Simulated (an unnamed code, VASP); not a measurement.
# C in VASP and in the unnamed code

File INCAR:

```
SYSTEM = C
ALGO     = Normal         ! electronic algorithm
EDIFF    = 1E-6           ! SCF threshold, eV
EDIFFG   = -0.002         ! ionic threshold
ENCUT    = 520            ! plane-wave cutoff, eV
GGA      = CA             ! functional
IBRION   = 2              ! ionic algorithm
ISIF     = 2              ! what is computed and relaxed
ISMEAR   = 0              ! smearing method
LASPH    = .TRUE.         ! aspherical terms in the spheres
LCHARG   = .FALSE.        ! write CHGCAR
LREAL    = .FALSE.        ! projectors in reciprocal space
LWAVE    = .FALSE.        ! write WAVECAR
NELM     = 60             ! most SCF steps
NSW      = 50             ! ionic steps
PREC     = Accurate       ! precision mode
SIGMA    = 0.01           ! smearing width, eV
```

The input KPOINTS:

```
k-points
0
G
  12 12 12
  0 0 0
```

Contents of POSCAR:

```
C
1.0
    1.2224302368      0.7057704263      3.3529383042
   -1.2224302368      0.7057704263      3.3529383042
    0.0000000000     -1.4115408525      3.3529383042
C
2
Direct
    0.8333828132      0.8333828132      0.8333828132
    0.1666171868      0.1666171868      0.1666171868
```

Input for the unnamed code:

```yaml
crystal:
  lattice:
    - [1.22243023678, 0.70577042627, 3.35293830422]
    - [-1.22243023678, 0.70577042627, 3.35293830422]
    - [0.0, -1.41154085254, 3.35293830422]
  atoms:
    - { symbol: C, position: [0.833382813155, 0.833382813155, 0.833382813155] }
    - { symbol: C, position: [0.166617186845, 0.166617186845, 0.166617186845] }
kpoints:
  mp_grid: { grid: [12, 12, 12] }
scf:
  occupations: { method: fixed }
  convergence: { dr2_threshold: 1.0e-10 }
hamiltonian:
  xc: lda
  pseudopotentials: { kind: paw }
output:
  forces: true
  stress: true
  eigenstates:
    kpoints:
      - [0.0, 0.0, 0.0]
      - [0.0, -0.333333333, 0.333333333]
      - [-0.333333333, 0.0, 0.333333333]
      - [-0.333333333, 0.333333333, 0.0]
      - [-0.5, -0.5, -0.5]
      - [-0.5, 0.0, 0.0]
      - [0.0, -0.5, 0.0]
      - [0.0, 0.0, -0.5]
      - [-0.5, 0.0, -0.5]
      - [-0.5, -0.5, 0.0]
      - [0.0, -0.5, -0.5]
relax:
  f_tol: 0.002
  max_steps: 30
```

Change from the starting cell: z stretched by +0.5 %, x and y held, PAW files.

Alike in both runs: task relaxation of the atoms; functional LDA; k mesh 12 × 12 × 12; no spin polarisation.

|  | VASP | unnamed code |
| --- | --- | --- |
| version | VASP 6.6.1 | unnamed code |
| potentials or method | VASP PAW LDA potentials, release 64 (C) | PAW with the unnamed code's default frozen-core files, scalar-relativistic |
| plane-wave cutoff (eV) | 520 | 420 |
| occupations | gaussian, width 0.01 eV | fixed |
| valence electrons in the cell | 8 | 8 |

|  | VASP | unnamed code | unnamed code less VASP |
| --- | --- | --- | --- |
| gap on the k mesh at the Fermi level, each at its own relaxed structure (eV) | 0.67 | 0.67 | -0.002 |

LDA's correlation is that of Perdew and Zunger in VASP and of Perdew and Wang (1992) in the unnamed code.

Cost of the runs:

|  | VASP | unnamed code |
| --- | --- | --- |
| wall time | not given | 2.2 s |
| run on | 1 core | 1 thread |
| processor | Intel Xeon Platinum 8488C (Sapphire Rapids) | Intel Xeon 6975P-C (Granite Rapids) |
| launch command | `mpirun -np 1 vasp_std > vasp.out` | `dft run input.yaml --threads 1 --pin off --max-ram 3072MiB --backend cpu --events-out ev --progress --plain --runs-dir out` |

Each run was timed once on a shared host, so it is rough. The unnamed code's time covers its whole relaxation, of 3 steps. The unnamed code was a development build.
